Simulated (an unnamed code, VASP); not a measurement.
# O: VASP beside the unnamed code

INCAR

```
PREC = Accurate
ENCUT = 520
EDIFF = 1E-7
ISMEAR = -1
SIGMA = 0.03
LREAL = False
LASPH = True
NELM = 80
ALGO = Normal
ISIF = 2
LWAVE = False
LCHARG = False
GGA = PS
NBANDS = 20
```

Contents of KPOINTS:

```
Automatic mesh
0
Gamma
  13 13 5
```

The input POSCAR:

```
O
1.0
    2.5609995414      0.0256099954      0.0256099954
   -1.2583208641      2.2050856642      0.0093739089
    0.0657500000      0.0657500000      6.5750000000
O
4
Direct
    0.3333333333      0.6666666667      0.1610000000
    0.6666666667      0.3333333333      0.6610000000
    0.3333333333      0.6666666667      0.3390000000
    0.6666666667      0.3333333333      0.8390000000
```

Input for the unnamed code:

```yaml
crystal:
  lattice:
    - [2.5609995414, 0.0256099954, 0.0256099954]
    - [-1.2583208641, 2.2050856642, 0.0093739089]
    - [0.06575, 0.06575, 6.575]
  atoms:
    - { symbol: O, position: [0.3333333333, 0.6666666667, 0.161] }
    - { symbol: O, position: [0.6666666667, 0.3333333333, 0.661] }
    - { symbol: O, position: [0.3333333333, 0.6666666667, 0.339] }
    - { symbol: O, position: [0.6666666667, 0.3333333333, 0.839] }
kpoints:
  mp_grid: { grid: [13, 13, 5] }
  band_path:
    path:
      - [0.0, 0.0, 0.0]
      - [0.0, -0.5, 0.0]
      - [0.0, 0.0, 0.5]
      - [0.0, 0.0, 0.0]
      - [-0.5, 0.0, 0.0]
      - [-0.5, 0.5, -0.5]
      - [0.0, 0.0, 0.0]
      - [-0.5, 0.0, -0.5]
      - [-0.5, 0.5, 0.0]
    npoints: 5
scf:
  occupations: { method: fermi_dirac, width: 0.03 }
hamiltonian:
  xc: pbesol
  pseudopotentials: { kind: all_electron, lapw: { basis_error: 0.001 } }
output:
  forces: true
  stress: true
  eigenvalues: true
```

Change from the starting cell: equal xy, yz and zx shear strains of +2 %.

Alike in both runs: task single point; functional PBEsol; k mesh 13 × 13 × 5; occupations fermi-dirac, width 0.03 eV; no spin polarisation.

|  | VASP | unnamed code |
| --- | --- | --- |
| version | VASP 6.6.1 | unnamed code |
| potentials or method | VASP PAW PBE potentials, release 64 (O), cutoff 520 eV | all-electron LAPW, scalar-relativistic |

The unnamed code gave:

```
pressure (GPa)                                                : 11.3
traceless stress, the component that is largest in VASP (GPa) : 32.56
rms of the force components (eV/Å)                            : 1.593
```

Problem. What did VASP give for the same quantities?

Solution. Pressure (GPa): 16.9; traceless stress, the component that is largest in VASP (GPa): 44.80; rms of the force components (eV/Å): 2.662.

VASP's potentials were made for PBE, not for PBEsol. Atom by atom the forces differ by 1.071 eV/Å (rms over components). The unnamed code ran all-electron here, and VASP with PAW potentials.

Noted on VASP's run: the standard files for N, O and F lose accuracy on very short bonds; spin is off for a triplet molecule.

How long it took:

- unnamed code: 121 s of wall time on 1 thread of an AMD EPYC 9R45 (Zen 5), started by `dft run input.yaml --threads 1 --pin off --max-ram 4096MiB --backend cpu --events-out ev --progress --plain --runs-dir out`.

Each run was timed once on a host shared with other jobs, which can slow it. A time includes anything else that the run computed. The unnamed code was a development build. These times show the scale of the cost.
